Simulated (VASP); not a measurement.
Set up this calculation in VASP 6.6.1, as the native input.

```yaml
Task: single point
Functional: LDA
Potentials_or_basis: VASP PAW LDA potentials, release 64 (B, N)
Cutoff: 520 eV
k_mesh: 12 × 12 × 1
Occupations: gaussian, width 0.02 eV
Spin: no spin polarisation
Dipole_correction: yes
Further_INCAR_settings: ALGO = Normal; EDIFF = 1e-06; NBANDS = 11; NELMDL = -8
```

The structure of BN lies in POSCAR:

```
BN
1.0
    2.3490000000      0.0000000000      0.0000000000
   -1.1745000000      2.0342936735      0.0000000000
    0.0000000000      0.0000000000     28.0000000000
B N
1 1
Direct
    0.3333333333      0.6666666667      0.5051071429
    0.6666666667      0.3333333333      0.4948928571
```

These files were run (other wordings do the same):

INCAR

```
PREC     = Accurate       # precision mode
ENCUT    = 520            # plane-wave cutoff, eV
EDIFF    = 1E-6           # SCF threshold, eV
ISMEAR   = 0              # smearing method
SIGMA    = 0.02           # smearing width, eV
LREAL    = F              # projectors in reciprocal space
LASPH    = T              # aspherical terms in the spheres
NELM     = 120            # most SCF steps
ALGO     = Normal         # electronic algorithm
ISIF     = 2              # what is computed and relaxed
LWAVE    = F              # write WAVECAR
LCHARG   = F              # write CHGCAR
LDIPOL   = T            
IDIPOL   = 3            
DIPOL    = 0.5 0.5 0.500
NBANDS   = 11             # bands
GGA_COMPAT= F            
NELMDL   = -8
```

KPOINTS

```
regular mesh
0
Gamma
  12 12 1
```

Potentials or basis: VASP PAW LDA potentials, release 64 (B, N).

Command:

```sh
$ cat potpaw_LDA.64/B/POTCAR potpaw_LDA.64/N/POTCAR > POTCAR
$ mpirun -np 1 vasp_std > vasp.out
```

Results of the run:

The largest force is 3.929 eV/Å. The band gap on the k mesh is 3.29 eV, indirect (least direct gap 3.67 eV).

Run time: 36 s on 1 thread of Intel(R) Xeon(R) Platinum 8375C CPU @ 2.90GHz (Ice Lake) (shared host), peak memory 0.2 GiB.
